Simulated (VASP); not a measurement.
A run of VASP 6.6.1:

Contents of INCAR:

```
PREC     = Accurate       # precision mode
ENCUT    = 520            # plane-wave cutoff, eV
EDIFF    = 1E-7           # SCF threshold, eV
ISMEAR   = -1             # smearing method
SIGMA    = 0.02           # smearing width, eV
LREAL    = F              # projectors in reciprocal space
LASPH    = T              # aspherical terms in the spheres
NELM     = 60             # most SCF steps
ALGO     = Normal         # electronic algorithm
ISIF     = 2              # what is computed and relaxed
LWAVE    = F              # write WAVECAR
LCHARG   = T              # write CHGCAR
GGA      = PE             # functional
LELF     = T              # ELF
LVHAR    = T            
NBANDS   = 9              # bands
```

KPOINTS

```
Automatic mesh
0
Gamma
  8 8 8
```

File POSCAR:

```
BeH2
1.0
    0.0000000000      1.9749473532      1.9749473532
    1.9749473532      0.0000000000      1.9749473532
    1.9749473532      1.9749473532      0.0000000000
Be H
1 2
Direct
    0.0000000000      0.0000000000      0.0000000000
    0.2500000000      0.2500000000      0.2500000000
    0.7500000000      0.7500000000      0.7500000000
```

Potentials or basis: VASP PAW PBE potentials, release 64 (Be, H).

The run is started by

```bash
$ cat potpaw_PBE.64/Be/POTCAR potpaw_PBE.64/H/POTCAR > POTCAR
$ mpirun -np 1 vasp_std > vasp.out
```

Hardware: 1 thread of Intel Xeon 6975P-C, with other jobs on the host.

Question: Estimate the wall time of this run.

Answer: Run time: 5.2 s on 1 thread of Intel Xeon 6975P-C, on a shared host, peak memory 0.13 GiB. Counts: scf iterations 12, k points 29.
